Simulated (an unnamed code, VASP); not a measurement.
**Be2Tl in VASP and in the unnamed code**

File INCAR:

```
SYSTEM = Be2Tl
ALGO = Normal ; EDIFF = 1E-6
EDIFFG = -0.04 ; ENCUT = 600
GGA = PE ; IBRION = 2
ISIF = 3 ; ISMEAR = 0
LASPH = .TRUE. ; LCHARG = .FALSE.
LREAL = .FALSE. ; LWAVE = .FALSE.
NELM = 80 ; NSW = 90
PREC = Accurate ; SIGMA = 0.1
```

KPOINTS

```
k-points
0
G
  4 4 6
  0 0 0
```

The input POSCAR:

```
Be2Tl
1.0
    5.0577715991      0.0000000000      0.0000000000
    0.0000000000      5.0577715991      0.0000000000
    0.0000000000      0.0000000000      3.6248816996
Be Tl
4 2
Direct
    0.7179124613      0.2820875387      0.2820875387
    0.2820875387      0.7179124613      0.2820875387
    0.2179124613      0.2179124613      0.7820875387
    0.7820875387      0.7820875387      0.7820875387
    0.0000000000      0.0000000000      0.3333333333
    0.5000000000      0.5000000000      0.8333333333
```

Input for the unnamed code:

```yaml
crystal:
  lattice:
    - [5.0577715991, 0.0, 0.0]
    - [0.0, 5.0577715991, 0.0]
    - [0.0, 0.0, 3.6248816996]
  atoms:
    - { symbol: Be, position: [0.7179124613, 0.2820875387, 0.2820875387] }
    - { symbol: Be, position: [0.2820875387, 0.7179124613, 0.2820875387] }
    - { symbol: Be, position: [0.2179124613, 0.2179124613, 0.7820875387] }
    - { symbol: Be, position: [0.7820875387, 0.7820875387, 0.7820875387] }
    - { symbol: Tl, position: [0.0, 0.0, 0.3333333333] }
    - { symbol: Tl, position: [0.5, 0.5, 0.8333333333] }
basis:
  ecutwfc: 420
kpoints:
  mp_grid: { grid: [4, 4, 6] }
hamiltonian:
  xc: pbe
scf:
  occupations: { method: gaussian, width: 0.1 }
  lower_state_search: "off"
output:
  forces: true
  stress: true
  eigenvalues: true
relax:
  adjacent_minimum: "off"
  f_tol: 0.04
  max_steps: 70
  cell: { stress_tol: 0.4 }
```

Alike in both runs: task relaxation of cell and atoms; functional PBE; k mesh 4 × 4 × 6; occupations gaussian, width 0.1 eV; no spin polarisation.

|  | VASP | unnamed code |
| --- | --- | --- |
| version | VASP 6.6.1 | unnamed code |
| potentials or method | VASP PAW PBE potentials, release 64 (Be, Tl_d), cutoff 600 eV | scalar-relativistic, plane waves, PAW |
| valence electrons in the cell | 34 | 34 |

The unnamed code gave:

| Item | Value |
| --- | --- |
| gap on the k mesh at the Fermi level, each at its own relaxed structure (eV) | none |
| relaxed volume (Å³/atom) | 18.27 |
| relaxed cell length with the largest relative difference (Å) | 4.996 |

Task: Which values does VASP return?

Result: gap on the k mesh at the Fermi level, each at its own relaxed structure (eV): none; relaxed volume (Å³/atom): 18.31; relaxed cell length with the largest relative difference (Å): 5.002.

A gap of «none» marks a metal or a gap that the smearing closes.

Neither program's run includes spin-orbit coupling. Noted on VASP's run: the volume moved by over 15 %.

How long it took:

|  | VASP | unnamed code |
| --- | --- | --- |
| wall time | not given | 106 s |
| run on | 1 core | 1 thread |
| processor | AMD EPYC 7571 | AMD EPYC 7R43 (Zen 3) |
| launch command | `mpirun -np 1 vasp_std > vasp.out` | `dft run input.yaml --threads 1 --pin off --max-ram 2560MiB --backend cpu --events-out ev --progress --plain --runs-dir out` |

Each time is that of a single run on a shared host, so it is rough. The unnamed code's time covers its whole relaxation, of 11 steps. The unnamed code was a development build. These times show the scale of the cost.
